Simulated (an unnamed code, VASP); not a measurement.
## One calculation of Ni, two programs

```
CELL_PARAMETERS angstrom
3.95407 0.00000 0.00000
-1.97704 3.42433 0.00000
0.00000 0.00000 2.42385
ATOMIC_POSITIONS crystal
Ni 0.00000 0.00000 0.00000
Ni 0.33333 0.66667 0.50000
Ni 0.66667 0.33333 0.50000
```

Alike in both runs: task relaxation of cell and atoms; functional PBE; k mesh 9 × 9 × 13; occupations fermi-dirac, width 0.05 eV; collinear spin.

|  | VASP | unnamed code |
| --- | --- | --- |
| version | VASP 6.6.1 | unnamed code |
| potentials or method | VASP PAW PBE potentials, release 64 (Ni) | plane waves (420 eV) with PAW, scalar-relativistic |
| plane-wave cutoff (eV) | 600 | 420 |
| valence electrons in the cell | 30 | 54 |

|  | VASP | unnamed code | unnamed code less VASP |
| --- | --- | --- | --- |
| net moment per atom (μB) | 0.63 | 0.65 | +0.013 |
| size of the moment on the site where the two differ most (μB) | 0.66 | 0.70 | +0.043 |
| relaxed volume (Å³/atom) | 11.11 | 11.12 | +0.013 |
| relaxed length of the cell vector where the two differ most in proportion (Å) | 2.416 | 2.419 | +0.0023 |

Site moments also hang on the region over which each program counts them. VASP's potentials hold 30 valence electrons a cell and the unnamed code's 54, so a difference there can come from the potentials and not from the codes.

Cost of the runs:

|  | VASP | unnamed code |
| --- | --- | --- |
| wall time | not given | 126 s |
| run on | 1 core | 1 thread |
| processor | AMD EPYC 7571 | Intel Xeon Platinum 8259CL (Skylake/Cascade Lake) |
| launch command | `mpirun -np 1 vasp_std > vasp.out` | `dft run input.yaml --threads 1 --pin off --max-ram 3584MiB --backend cpu --events-out ev --progress --plain --runs-dir out` |

Each run was timed once on a shared host, so it is rough. The unnamed code's time covers its whole relaxation, of 5 steps. The unnamed code was a development build. These times show the scale of the cost.
